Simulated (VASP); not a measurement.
Input of a VASP 6.6.1 run:

INCAR

```
SYSTEM = TiW2N3
  PREC = Accurate
  ENCUT = 600
  EDIFF = 1E-6
  ISMEAR = 1
  SIGMA = 0.15
  LREAL = .False.
  LASPH = .True.
  NELM = 120
  ALGO = Normal
  ISIF = 2
  LWAVE = .False.
  LCHARG = .False.
  GGA = PE
  NBANDS = 36
  GGA_COMPAT = .False.
```

The input KPOINTS:

```
regular mesh
0
Gamma
  12 12 12
  0 0 0
```

Contents of POSCAR:

```
TiW2N3
1.0
    2.4839471112      1.4341075333      2.8153173500
   -2.4839471112      1.4341075333      2.8153173500
    0.0000000000     -2.8682150666      2.8153173500
Ti W N
1 2 3
Direct
    0.5000000000      0.5000000000      0.5000000000
    0.1687816483      0.1687816483      0.1687816483
    0.8312183517      0.8312183517      0.8312183517
    0.6658938619      0.0000000000      0.3341061381
    0.0000000000      0.3341061381      0.6658938619
    0.3341061381      0.6658938619      0.0000000000
```

Potentials or basis: VASP PAW PBE potentials, release 64 (Ti_sv, W_sv, N).

Command:

```console
$ cat potpaw_PBE.64/Ti_sv/POTCAR potpaw_PBE.64/W_sv/POTCAR potpaw_PBE.64/N/POTCAR > POTCAR
$ mpirun -np 1 vasp_std > vasp.out
```

Q: Predict the band gap on the k mesh.

A: Zero (an odd number of electrons rules out a gap without spin polarisation).

Q: Estimate the pressure.

A: 0.8 GPa.

Q: What does it give for the largest force?

A: 0.048 eV/Å.

Forces on the atoms (eV/Å):
```
Ti   0.000  0.000  0.000
W    0.000  0.000  0.048
W    0.000  0.000 -0.048
N   -0.007 -0.013  0.000
N   -0.007  0.013  0.000
N    0.015  0.000  0.000
```

Caveat: spin-orbit coupling is left out, which moves the levels of the heavy elements; an odd number of electrons without spin polarisation forces a metal; a magnetic or distorted state may lie lower.

Timing: a run of the PBE single point behind this (6 atoms in its input) took 3.9 min (wall time) on one MPI rank of Intel Xeon. The host was shared, so the time is rough.
